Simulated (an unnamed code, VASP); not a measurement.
One calculation of SiO2, two programs

The input INCAR:

```
SYSTEM = SiO2
PREC = Accurate
ENCUT = 520
EDIFF = 1E-6
ISMEAR = 0
SIGMA = 0.02
LREAL = .False.
LASPH = .True.
NELM = 80
ALGO = Normal
ISIF = 2
LWAVE = .False.
LCHARG = .False.
GGA = CA
NBANDS = 44
```

The input KPOINTS:

```
regular mesh
0
Gamma
  6 6 6
  0 0 0
```

POSCAR

```
SiO2
1.0
    0.0467953173      4.5810222435      7.1065169973
    2.3062970687      0.0146653888      7.1120918060
    2.4910640260      4.6828859221     -0.0487511120
Si O
4 8
Direct
    0.5663424871      0.5608465072      0.9320670279
    0.3040288062      0.3158322914      0.6980580460
    0.6836575129      0.6891534928      0.3179329721
    0.9459711938      0.9341677086      0.5519419540
    0.6250000000      0.1250000000      0.6250000000
    0.6250000000      0.6250000000      0.1250000000
    0.6250000000      0.6250000000      0.6250000000
    0.1250000000      0.6250000000      0.6250000000
    0.1853096687      0.8123870503      0.1782806614
    0.8383362606      0.1702147581      0.7981209160
    0.4116637394      0.0797852419      0.4518790840
    0.0646903313      0.4376129497      0.0717193386
```

Input for the unnamed code:

```yaml
crystal:
  lattice:
    - [0.0467953173, 4.5810222435, 7.1065169973]
    - [2.3062970687, 0.0146653888, 7.112091806]
    - [2.491064026, 4.6828859221, -0.048751112]
  atoms:
    - { symbol: Si, position: [0.5663424871, 0.5608465072, 0.9320670279] }
    - { symbol: Si, position: [0.3040288062, 0.3158322914, 0.698058046] }
    - { symbol: Si, position: [0.6836575129, 0.6891534928, 0.3179329721] }
    - { symbol: Si, position: [0.9459711938, 0.9341677086, 0.551941954] }
    - { symbol: O, position: [0.625, 0.125, 0.625] }
    - { symbol: O, position: [0.625, 0.625, 0.125] }
    - { symbol: O, position: [0.625, 0.625, 0.625] }
    - { symbol: O, position: [0.125, 0.625, 0.625] }
    - { symbol: O, position: [0.1853096687, 0.8123870503, 0.1782806614] }
    - { symbol: O, position: [0.8383362606, 0.1702147581, 0.798120916] }
    - { symbol: O, position: [0.4116637394, 0.0797852419, 0.451879084] }
    - { symbol: O, position: [0.0646903313, 0.4376129497, 0.0717193386] }
basis:
  ecutwfc: 420
kpoints:
  mp_grid: { grid: [6, 6, 6] }
  band_path: { path: [VBM, CBM], npoints: 2 }
hamiltonian:
  xc: lda
scf:
  occupations: { method: gaussian, width: 0.02 }
output:
  forces: true
  stress: true
  eigenvalues: true
checkpoint:
  read: start.run
  write: ck
  compress: false
  write_wavefunctions: false
  write_every: 100000
```

Alike in both runs: task single point; functional LDA; k mesh 6 × 6 × 6; occupations gaussian, width 0.02 eV; no spin polarisation.

|  | VASP | unnamed code |
| --- | --- | --- |
| version | VASP 6.6.1 | unnamed code |
| potentials or method | VASP PAW LDA potentials, release 64 (Si, O), cutoff 520 eV | scalar-relativistic, plane waves, PAW |
| valence electrons in the cell | 64 | 64 |

```tsv
	VASP	unnamed code	unnamed code less VASP
gap on the k mesh at the Fermi level (eV)	5.60	5.60	+0.007
least direct gap on the mesh (eV)	5.60	5.60	+0.007
pressure (GPa)	4.7	4.1	-0.67
traceless stress, the component that is largest in VASP (GPa)	-2.57	-2.57	-0.004
rms of the force components (eV/Å)	0.018	0.000	-0.0174
```

LDA's correlation is that of Perdew and Zunger in VASP and of Perdew and Wang (1992) in the unnamed code. Atom by atom the forces differ by 0.018 eV/Å (rms over components).

How long it took:

|  | unnamed code | VASP |
| --- | --- | --- |
| wall time | 53 s | not given |
| run on | 2 threads | 1 core |
| processor | Arm Neoverse V2 | virtual AMD Turin |
| launch command | `dft run input.yaml --threads 2 --pin off --max-ram 5120MiB --backend cpu --events-out ev --progress --plain --runs-dir out` | `mpirun -np 1 vasp_std > vasp.out` |

Each time is that of a single run on a shared host, so it is rough. A run may also have computed things that aren't shown. The unnamed code was a development build.
